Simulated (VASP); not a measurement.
# RaTe (Fm-3m) in VASP: single point with PBE

Aim: the single point of RaTe with PBE.

Program: VASP 6.6.1. These are calculated values, not measurements. Logs are shortened: lines on timing, memory, paths and dates and some standing lists are left out, and cuts for length are marked.

## 1. The cell of the first run

The structure is cubic, space group Fm-3m (No. 225). Conventional cell: a = 7.543 Å, b = 7.543 Å, c = 7.543 Å, α = 90.00°, β = 90.00°, γ = 90.00°. Ra (site symmetry m-3m) has 6 Te at 3.77 Å within 5.0 Å. Te (site symmetry m-3m) has 6 Ra at 3.77 Å within 5.0 Å.

## 2. Single point, PBE

The input, INCAR:

```
PREC = Accurate
ENCUT = 520
EDIFF = 1E-7
ISMEAR = 0
SIGMA = 0.05
LREAL = F
LASPH = T
NELM = 100
ALGO = Normal
ISIF = 2
LWAVE = F
LCHARG = F
GGA = PE
NBANDS = 15
```

The input, KPOINTS:

```
Automatic mesh
0
Gamma
  8 8 8
```

The input, POSCAR:

```
RaTe
1.0
    0.0000000000      3.7716823914      3.7716823914
    3.7716823914      0.0000000000      3.7716823914
    3.7716823914      3.7716823914      0.0000000000
Ra Te
1 1
Direct
    0.5000000000      0.5000000000      0.5000000000
    0.0000000000      0.0000000000      0.0000000000
```

Potentials or basis: VASP PAW PBE potentials, release 64 (Ra_sv, Te).

The run is started by

```console
cat potpaw_PBE.64/Ra_sv/POTCAR potpaw_PBE.64/Te/POTCAR > POTCAR
mpirun -np 1 vasp_std > vasp.out
```

OUTCAR:

```text
PREC = Accurate
   ENCUT = 520
   EDIFF = 1E-7
   ISMEAR = 0
   LREAL = F
   LASPH = T
   NELM = 100
   ISIF = 2
   GGA = PE

 ion  position               nearest neighbor table
   1  0.500  0.500  0.500-
   2  0.000  0.000  0.000-

  LATTYP: Found a face centered cubic cell.
 ALAT       =     7.5433647828

  Lattice vectors:

 A1 = (   0.0000000000,   3.7716823914,   3.7716823914)
 A2 = (   3.7716823914,   0.0000000000,   3.7716823914)
 A3 = (   3.7716823914,   3.7716823914,   0.0000000000)

Analysis of symmetry for initial positions (statically):
=====================================================================
 Subroutine PRICEL returns:
 Original cell was already a primitive cell.

 Routine SETGRP: Setting up the symmetry group for a
 face centered cubic supercell.

 Subroutine GETGRP returns: Found 48 space group operations
 (whereof 48 operations were pure point group operations)
 out of a pool of 48 trial point group operations.

The static configuration has the point symmetry O_h .

Analysis of symmetry for dynamics (positions and initial velocities):
=====================================================================
 Subroutine PRICEL returns:
 Original cell was already a primitive cell.

 Routine SETGRP: Setting up the symmetry group for a
 face centered cubic supercell.

 Subroutine GETGRP returns: Found 48 space group operations
 (whereof 48 operations were pure point group operations)
 out of a pool of 48 trial point group operations.

The dynamic configuration has the point symmetry O_h .

 Subroutine INISYM returns: Found 48 space group operations
 (whereof 48 operations are pure point group operations),
 and found     1 'primitive' translations

----------------------------------------------------------------------------------------

                                     Primitive cell

  volume of cell :     107.3088

  direct lattice vectors                    reciprocal lattice vectors
     0.000000000  3.771682391  3.771682391    -0.132566836  0.132566836  0.132566836
     3.771682391  0.000000000  3.771682391     0.132566836 -0.132566836  0.132566836
     3.771682391  3.771682391  0.000000000     0.132566836  0.132566836 -0.132566836

  length of vectors
     5.333964391  5.333964391  5.333964391     0.229612495  0.229612495  0.229612495

  position of ions in fractional coordinates (direct lattice)
     0.500000000  0.500000000  0.500000000
     0.000000000  0.000000000  0.000000000

  ion indices of the primitive-cell ions
   primitive index   ion index
                 1           1
                 2           2

----------------------------------------------------------------------------------------

 KPOINTS: Automatic mesh

Automatic generation of k-mesh.
 Grid dimensions read from file:
 generate k-points for:    8    8    8

 Generating k-lattice:

  Cartesian coordinates                     Fractional coordinates (reciprocal lattice)
    -0.016570854  0.016570854  0.016570854     0.125000000  0.000000000  0.000000000
     0.016570854 -0.016570854  0.016570854     0.000000000  0.125000000  0.000000000
     0.016570854  0.016570854 -0.016570854     0.000000000  0.000000000  0.125000000

  Length of vectors
     0.028701562  0.028701562  0.028701562

  Shift w.r.t. Gamma in fractional coordinates (k-lattice)
     0.000000000  0.000000000  0.000000000

 Subroutine IBZKPT returns following result:
 ===========================================

 Found     29 irreducible k-points:

 Following reciprocal coordinates:
            Coordinates               Weight
  0.000000  0.000000  0.000000      1.000000
  0.125000  0.000000  0.000000      8.000000
  0.250000  0.000000  0.000000      8.000000
  0.375000  0.000000  0.000000      8.000000
  0.500000  0.000000  0.000000      4.000000
  0.125000  0.125000  0.000000      6.000000
[... 16 lines left out ...]
  0.500000  0.250000  0.125000     48.000000
 -0.375000  0.250000  0.125000     24.000000
 [... further k-points ...]
   k-points           NKPTS =     29   k-points in BZ     NKDIM =     29   number of bands    NBANDS=     15
   number of dos      NEDOS =    301   number of ions     NIONS =      2
   total plane-waves  NPLWV =  64000
   dimension x,y,z NGX =    40 NGY =   40 NGZ =   40
   dimension x,y,z NGXF=    80 NGYF=   80 NGZF=   80
   ions per type =               1   1
   NGX,Y,Z   is equivalent  to a cutoff of  12.47, 12.47, 12.47 a.u.
   NGXF,Y,Z  is equivalent  to a cutoff of  24.93, 24.93, 24.93 a.u.
 SYSTEM =  unknown system
   PREC   = accura    normal or accurate (medium, high low for compatibility)
   ISTART =      0    job   : 0-new  1-cont  2-samecut
   ICHARG =      2    charge: 1-file 2-atom 10-const
   ISPIN  =      1    spin polarized calculation?
   LNONCOLLINEAR =      F non collinear calculations
   LSORBIT =      F    spin-orbit coupling
   LASPH  =      T    aspherical Exc in radial PAW
   ENCUT  =  520.0 eV  38.22 Ry    6.18 a.u.   9.92  9.92  9.92*2*pi/ulx,y,z
   NELM   =    100;   NELMIN=  2; NELMDL= -5     # of ELM steps
   EDIFF  = 0.1E-06   stopping-criterion for ELM
   LREAL  =      F    real-space projection
   EDIFFG = 0.1E-05   stopping-criterion for IOM
   NSW    =      0    number of steps for IOM
   IBRION =     -1    ionic relax: 0-MD 1-quasi-New 2-CG
   NFREE  =      0    steps in history (QN), initial steepest desc. (CG)
   ISIF   =      2    stress and relaxation
   ISYM   =      2    0-nonsym 1-usesym 2-fastsym
   POTIM  = 0.5000    time-step for ionic-motion
   TEBEG  =    0.0;   TEEND  =   0.0 temperature during run
   PSTRESS=    0.0 pullay stress
   NELECT =      16.0000    total number of electrons
   NUPDOWN=      -1.0000    fix difference up-down
   EMIN   =  10.00;   EMAX   =-10.00  energy-range for DOS
   EFERMI =   0.00;   METHOD = LEGACY
   ISMEAR =     0;   SIGMA  =   0.05  broadening in eV -4-tet -1-fermi 0-gaus
   EFERMI_NEDOS =   21; number of points for ismear=-14 and -15
   IALGO  =     38    algorithm
   IMIX   =      4    mixing-type and parameters
     AMIX     =   0.40;   BMIX     =  1.00
     AMIX_MAG =   1.60;   BMIX_MAG =  1.00
  volume/ion in A,a.u.               =      53.65       362.08
  Fermi-wavevector in a.u.,A,eV,Ry     =   0.868100  1.640471 10.253316  0.753597
  Thomas-Fermi vector in A             =   1.986730
   LORBIT       =      0    0 simple, 1 ext, 2 COOP (PROOUT), +10 PAW based schemes
   GGA     = PE    functional components
   LHFCALC =     F    Hartree Fock is set to
   AEXX    =    0.0000 exact exchange contribution
   IVDW    =     0    specifies the selected vdW correction
   LEPSILON=     F    determine dielectric tensor
   LRPA    =     F    only Hartree local field effects (RPA)
 non-spin polarized calculation
 Gauss-broadening in eV      SIGMA  =   0.05
  energy-cutoff  :      520.00
  volume of cell :      107.31
 maximum number of plane-waves:      2909
   NGX = 19   NGY = 19   NGZ = 19

 number of electron      16.0000001 magnetization

 Free energy of the ion-electron system (eV)
  ---------------------------------------------------
  ext. energy  EPLUGINS =         0.00000000
  ---------------------------------------------------
  free energy    TOTEN  =        -7.76609405 eV

  energy without entropy =       -7.76609405  energy(sigma->0) =       -7.76609405

 E-fermi :   2.0973     XC(G=0):  -7.6524

 val. band max:        1.8444651609   @ k =   0.0000   0.0000   0.0000
 cond. band min:       3.7936287780   @ k =   0.0000   0.0000   0.0000
 fundamental gap:      1.9491636171
 Fermi energy:         2.0972655625

 k-point     1 :       0.0000    0.0000    0.0000
  band No.  band energies     occupation
      1     -27.3955      2.00000
      2      -9.0434      2.00000
      3      -9.0434      2.00000
      4      -9.0434      2.00000
      5      -7.2576      2.00000
      6       1.8445      2.00000
      7       1.8445      2.00000
      8       1.8445      2.00000
      9       3.7936      0.00000
     10       5.1736      0.00000
     11       5.1736      0.00000
     12       5.1736      0.00000
     13       5.7914      0.00000
     14       5.7914      0.00000
     15       7.9532      0.00000

 k-point     2 :       0.1250    0.0000    0.0000
  band No.  band energies     occupation
      1     -27.3950      2.00000
      2      -9.1034      2.00000
      3      -9.0449      2.00000
      4      -9.0449      2.00000
      5      -7.1715      2.00000
      6       1.4112      2.00000
      7       1.7093      2.00000
      8       1.7093      2.00000
      9       4.3317      0.00000
     10       5.2207      0.00000
     11       5.3352      0.00000
     12       5.3352      0.00000
     13       6.1080      0.00000
     14       6.1080      0.00000
     15       8.3649      0.00000

 k-point     3 :       0.2500    0.0000    0.0000
  band No.  band energies     occupation
      1     -27.3939      2.00000
      2      -9.2310      2.00000
      3      -9.0487      2.00000
      4      -9.0487      2.00000
      5      -6.9789      2.00000
      6       0.7403      2.00000
      7       1.4339      2.00000
      8       1.4339      2.00000
      9       4.9811      0.00000
     10       5.7853      0.00000
     11       5.7853      0.00000
     12       5.8285      0.00000
     13       6.9305      0.00000
     14       6.9305      0.00000
     15       9.1836      0.00000
[... 343 lines left out ...]
 k-point    23 :       0.5000    0.2500    0.1250
  band No.  band energies     occupation
      1     -27.3921      2.00000
      2      -9.2865      2.00000
      3      -9.1002      2.00000
      4      -9.0666      2.00000
      5      -6.8747      2.00000
      6       0.4748      2.00000
      7       1.1880      2.00000
      8       1.3563      2.00000
      9       5.1197      0.00000
     10       6.0768      0.00000
     11       6.7288      0.00000
     12       6.8603      0.00000
     13       7.4406      0.00000
     14       8.1465      0.00000
     15       8.9755      0.00000

 k-point    24 :      -0.3750    0.2500    0.1250
  band No.  band energies     occupation
      1     -27.3918      2.00000
      2      -9.3058      2.00000
      3      -9.1025      2.00000
      4      -9.0738      2.00000
      5      -6.8447      2.00000
      6       0.4403      2.00000
      7       1.1868      2.00000
      8       1.2021      2.00000
      9       5.6206      0.00000
     10       5.8845      0.00000
     11       7.1214      0.00000
     12       7.1539      0.00000
     13       7.2709      0.00000
     14       8.4902      0.00000
     15       8.8420      0.00000

 [... further k-points ...]

------------------------ aborting loop because EDIFF is reached ----------------------------------------

  FORCE on cell =-STRESS in cart. coord.  units (eV):
  Direction    XX          YY          ZZ          XY          YZ          ZX
  --------------------------------------------------------------------------------------
  -------------------------------------------------------------------------------------
  Total       -1.5624045     -1.5624045     -1.5624045      0.0000000      0.0000000      0.0000000
  in kB      -23.3275289    -23.3275289    -23.3275289      0.0000000      0.0000000      0.0000000
  external PRESSURE =     -23.3275289 kB  Pullay stress =       0.0000000 kB

 VOLUME and BASIS-vectors are now :
 -----------------------------------------------------------------------------
  energy-cutoff  :      520.00
  volume of cell :      107.31
      direct lattice vectors                 reciprocal lattice vectors
     0.000000000  3.771682391  3.771682391    -0.132566836  0.132566836  0.132566836
     3.771682391  0.000000000  3.771682391     0.132566836 -0.132566836  0.132566836
     3.771682391  3.771682391  0.000000000     0.132566836  0.132566836 -0.132566836

 POSITION                                       TOTAL-FORCE (eV/Angst)
 -----------------------------------------------------------------------------------
      3.77168      3.77168      3.77168         0.000000      0.000000      0.000000
      0.00000      0.00000      0.00000        -0.000000      0.000000     -0.000000
 -----------------------------------------------------------------------------------
    total drift:                                0.000000     -0.000000      0.000000

  FREE ENERGIE OF THE ION-ELECTRON SYSTEM (eV)
  ---------------------------------------------------
  free  energy   TOTEN  =        -7.7660940504 eV

  energy  without entropy=       -7.7660940504  energy(sigma->0) =       -7.76609405
```

Run time: 59 s. Hardware: 1 thread of Intel Xeon Platinum 8488C (Sapphire Rapids), shared host; peak memory 0.28 GiB.

Results:

| Quantity | Value |
| --- | --- |
| Free energy | -7.7661 eV |
| Pressure | -2.3 GPa |
| Band gap on the k mesh | 1.95 eV |

Caveat: spin-orbit coupling is left out, which moves the levels of the heavy elements.
